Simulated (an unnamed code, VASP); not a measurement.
## Two plane-wave programs on Ge

INCAR

```
PREC = Accurate
ENCUT = 520
EDIFF = 1E-7
ISMEAR = 0
SIGMA = 0.15
LREAL = False
LASPH = True
NELM = 80
ALGO = Normal
ISIF = 2
LWAVE = False
LCHARG = False
GGA = PS
NBANDS = 21
```

KPOINTS

```
regular mesh
0
Gamma
  20 20 20
```

Contents of POSCAR:

```
Ge
1.0
   -2.6131070648      2.6131070648      1.3764514536
    2.6131070648     -2.6131070648      1.3764514536
    2.6131070648      2.6131070648     -1.3764514536
Ge
2
Direct
    0.2500000000      0.7500000000      0.5000000000
    0.5000000000      0.5000000000      0.0000000000
```

Input for the unnamed code:

```yaml
crystal:
  lattice:
    - [-2.6131070648, 2.6131070648, 1.3764514536]
    - [2.6131070648, -2.6131070648, 1.3764514536]
    - [2.6131070648, 2.6131070648, -1.3764514536]
  atoms:
    - { symbol: Ge, position: [0.25, 0.75, 0.5] }
    - { symbol: Ge, position: [0.5, 0.5, 0.0] }
basis:
  ecutwfc: 420
kpoints:
  mp_grid: { grid: [20, 20, 20] }
hamiltonian:
  xc: pbesol
scf:
  occupations: { method: gaussian, width: 0.15 }
output:
  forces: true
  stress: true
  eigenvalues: true
```

Change from the starting cell: strain +0.015 along x and y, -0.015 along z, atoms carried along.

Alike in both runs: task single point; functional PBEsol; k mesh 20 × 20 × 20; occupations gaussian, width 0.15 eV; no spin polarisation.

|  | VASP | unnamed code |
| --- | --- | --- |
| version | VASP 6.6.1 | unnamed code |
| potentials or method | VASP PAW PBE potentials, release 64 (Ge_d) | scalar-relativistic, plane waves, PAW |
| plane-wave cutoff (eV) | 520 | 420 |
| valence electrons in the cell | 28 | 28 |

```csv
,VASP,unnamed code,unnamed code less VASP
gap on the k mesh at the Fermi level (eV),none,none,-
pressure (GPa),-1.7,-1.7,-0.02
"traceless stress, the component that is largest in VASP (GPa)",2.12,2.10,-0.019
```

VASP's potentials were made for PBE, not for PBEsol. A gap of «none» marks a metal or a gap that the smearing closes.

Time and hardware:

|  | unnamed code | VASP |
| --- | --- | --- |
| wall time | 7.4 s | not given |
| run on | 1 thread | 1 core |
| processor | AMD EPYC 9R45 (Zen 5) | Intel Xeon 8259CL |
| launch command | `dft run input.yaml --threads 1 --pin off --max-ram 2560MiB --backend cpu --events-out ev --progress --plain --runs-dir out` | `mpirun -np 1 vasp_std > vasp.out` |

Each run was timed once on a host shared with other jobs, which can slow it. A run may also have computed things that aren't shown. The unnamed code was a development build. These times show the scale of the cost.
